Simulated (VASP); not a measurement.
## CaCu2Cl4: single point with PBEsol

The system is CaCu2Cl4.

```
Ca Cu Cl
1.0
    -3.39718    3.39384    3.03659
     3.39701   -3.39494    3.03472
     3.39709    3.39481   -3.03460
Ca Cu Cl
1 2 4
Direct
  0.77413 0.78066 0.98763
  0.77400 0.28069 0.48771
  0.27409 0.78034 0.48741
  0.34361 0.21051 0.48728
  0.70457 0.85048 0.48790
  0.20451 0.71064 0.84801
  0.84362 0.35034 0.12704
```

| Property | Result |
| --- | --- |
| Program | VASP 6.6.1 |
| Task | single point |
| Functional | PBEsol |
| Potentials or basis | VASP PAW PBE potentials, release 64 (Ca_sv, Cu, Cl) |
| Cutoff | 600 eV |
| k mesh | 4 × 4 × 4 |
| Occupations | fermi-dirac, width 0.05 eV |
| Spin | no spin polarisation |

```yaml
Pressure: 0.2 GPa
Largest_force: 0.025 eV/Å
Band_gap_on_the_k_mesh: 2.17 eV (least direct gap 2.44 eV)
```

Forces in eV/Å, atoms in the order of the input:
```
Ca  -0.001  0.000 -0.001
Cu  -0.002  0.000  0.000
Cu   0.000  0.000  0.000
Cl   0.018 -0.017  0.001
Cl  -0.017  0.016  0.000
Cl   0.018  0.017 -0.001
Cl  -0.016 -0.017  0.000
```

Levels at points of the mesh, in eV from the valence-band top:
| k point | band 28 | band 29 | band 30 | band 31 | band 32 | band 33 |
| --- | --- | --- | --- | --- | --- | --- |
| (0.00, 0.00, 0.00) | -0.41 | -0.41 | -0.27 | 2.17 | 2.91 | 3.79 |
| (0.50, 0.00, 0.00) | -0.47 | -0.14 | -0.13 | 3.21 | 3.65 | 3.78 |
| (0.00, 0.50, 0.00) | -0.47 | -0.13 | -0.13 | 3.21 | 3.65 | 3.78 |
| (0.50, 0.00, 0.50) | -0.47 | -0.13 | -0.13 | 3.21 | 3.65 | 3.78 |
| (0.50, 0.50, 0.00) | -0.45 | -0.25 | 0.00 | 3.07 | 3.58 | 3.59 |
| (0.00, 0.00, 0.50) | -0.45 | -0.25 | 0.00 | 3.07 | 3.58 | 3.59 |
| (0.00, 0.50, 0.50) | -0.47 | -0.13 | -0.13 | 3.21 | 3.66 | 3.78 |
| (0.50, 0.50, 0.50) | -0.29 | -0.05 | -0.04 | 3.75 | 4.05 | 4.05 |

Run time: 11 min on 1 thread of Oxide Virtual Turin-like Processor, with other jobs on the host, peak memory 0.41 GiB.

Caveat: the PAW data sets were made with another functional, which shifts forces and pressure a little. A k mesh can miss the band edges.
